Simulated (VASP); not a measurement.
Write the native input for VASP 6.6.1 that does the following.

* Task: single point
* Functional: PBE
* Potentials or basis: VASP PAW PBE potentials, release 64 (Ti_sv, C)
* Cutoff: 600 eV
* k mesh: 10 × 10 × 10
* Occupations: methfessel-paxton, width 0.1 eV
* Spin: no spin polarisation
* Dipole correction: no
* Further INCAR settings: ALGO = Normal; EDIFF = 1e-06; NBANDS = 15

The structure of TiC lies in POSCAR:

```
TiC
1.0
    0.0000000000      2.1593000000      2.1593000000
    2.1593000000      0.0000000000      2.1593000000
    2.1593000000      2.1593000000      0.0000000000
Ti C
1 1
Direct
    0.0000000000      0.0000000000      0.0000000000
    0.5000000000      0.5000000000      0.5000000000
```

One way to write it, as run:

INCAR

```
ALGO = Normal ; EDIFF = 1E-6
ENCUT = 600 ; GGA = PE
GGA_COMPAT = F ; ISIF = 2
ISMEAR = 1 ; LASPH = T
LCHARG = F ; LREAL = F
LWAVE = F ; NBANDS = 15
NELM = 120 ; PREC = Accurate
SIGMA = 0.1
```

KPOINTS

```
k-points
0
Gamma
  10 10 10
```

Potentials or basis: VASP PAW PBE potentials, release 64 (Ti_sv, C).

The run is started by

```console
$ cat potpaw_PBE.64/Ti_sv/POTCAR potpaw_PBE.64/C/POTCAR > POTCAR
$ mpirun -np 1 vasp_std > vasp.out
```

It gave:

```json
{"Pressure": "2.7 GPa", "Band gap on the k mesh": "zero (bands 8 and 9 overlap by 1.09 eV)"}
```

It took 25 s on 1 thread of Intel Xeon 8481C, on a shared host, peak memory 0.15 GiB.
